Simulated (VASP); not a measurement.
Here is a VASP 6.6.1 calculation.

File INCAR:

```
PREC = Accurate
ENCUT = 600
EDIFF = 1E-6
ISMEAR = 0
SIGMA = 0.2
LREAL = False
LASPH = True
NELM = 120
ALGO = Normal
ISIF = 2
LWAVE = False
LCHARG = True
GGA = PE
LELF = True
LVHAR = True
NBANDS = 30
GGA_COMPAT = False
```

The input KPOINTS:

```
Automatic mesh
0
Gamma
  6 6 2
```

Contents of POSCAR:

```
Hf4N
1.0
    3.2137147936      0.0000000000      0.0000000000
   -1.6068573968      2.7831586518      0.0000000000
    0.0000000000      0.0000000000     10.3005396486
Hf N
4 1
Direct
    0.6666666667      0.3333333333      0.8743086527
    0.3333333333      0.6666666667      0.1256913473
    0.6666666667      0.3333333333      0.3760990134
    0.3333333333      0.6666666667      0.6239009866
    0.0000000000      0.0000000000      0.0000000000
```

Potentials or basis: VASP PAW PBE potentials, release 64 (Hf_pv, N).

Command:

```bash
$ cat potpaw_PBE.64/Hf_pv/POTCAR potpaw_PBE.64/N/POTCAR > POTCAR
$ mpirun -np 1 vasp_std > vasp.out
```

Problem. What does it give for the largest force?

Solution. 0.067 eV/Å.

Problem. Predict the pressure.

Solution. -0.7 GPa.

Problem. Predict the band gap on the k mesh.

Solution. Zero (an odd number of electrons rules out a gap without spin polarisation).

Stress tensor (GPa, compression positive):
```
-0.92  0.00  0.00
 0.00 -0.92  0.00
 0.00  0.00 -0.22
```

Caveat: the k points lie up to 0.38 Å⁻¹ apart, too coarse for converged energies and pressures of a metal; spin-orbit coupling is left out, which moves the levels of the heavy elements.

Cost: the PBE single point behind this (5 atoms in its input) needed 88 s on one MPI rank of Intel Xeon (Emerald Rapids). The host was shared with other jobs, which can slow a run.
